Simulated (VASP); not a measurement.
Set up this calculation in VASP 6.6.1, as the native input.

```yaml
Task: single point
Functional: PBEsol
Potentials_or_basis: VASP PAW PBE potentials, release 64 (Mg)
Cutoff: 520 eV
k_mesh: 10 × 10 × 3
Occupations: fermi-dirac, width 0.05 eV
Spin: no spin polarisation
Dipole_correction: no
Further_INCAR_settings: ALGO = Normal; EDIFF = 1e-06; NBANDS = 12
```

The structure of Mg lies in POSCAR:

```
Mg
1.0
    3.2391326931      0.0000000000      0.0000000000
   -1.6195663465      2.8051711984      0.0000000000
    0.0000000000      0.0000000000     10.5212440182
Mg
4
Direct
    0.6666666667      0.3333333333      0.7500000000
    0.0000000000      0.0000000000      0.5000000000
    0.3333333333      0.6666666667      0.2500000000
    0.0000000000      0.0000000000      0.0000000000
```

One way to write it, as run:

INCAR

```
SYSTEM = Mg
PREC = Accurate
ENCUT = 520
EDIFF = 1E-6
ISMEAR = -1
SIGMA = 0.05
LREAL = .False.
LASPH = .True.
NELM = 60
ALGO = Normal
ISIF = 2
LWAVE = .False.
LCHARG = .True.
GGA = PS
LELF = .True.
LVHAR = .True.
NBANDS = 12
```

KPOINTS

```
Automatic mesh
0
Gamma
  10 10 3
  0 0 0
```

Potentials or basis: VASP PAW PBE potentials, release 64 (Mg).

Launch:

```console
$ cat potpaw_PBE.64/Mg/POTCAR > POTCAR
$ mpirun -np 1 vasp_std > vasp.out
```

Results of the run:

| Quantity | Value |
| --- | --- |
| Pressure | -1.8 GPa |
| Band gap on the k mesh | zero (bands 4 and 5 overlap by 1.90 eV) |

Caveat: the PAW data sets were made with another functional, which shifts forces and pressure a little.

Wall time 18 s on 1 thread of AMD EPYC 7R13 Processor (Zen 3) (shared host), peak memory 0.17 GiB.
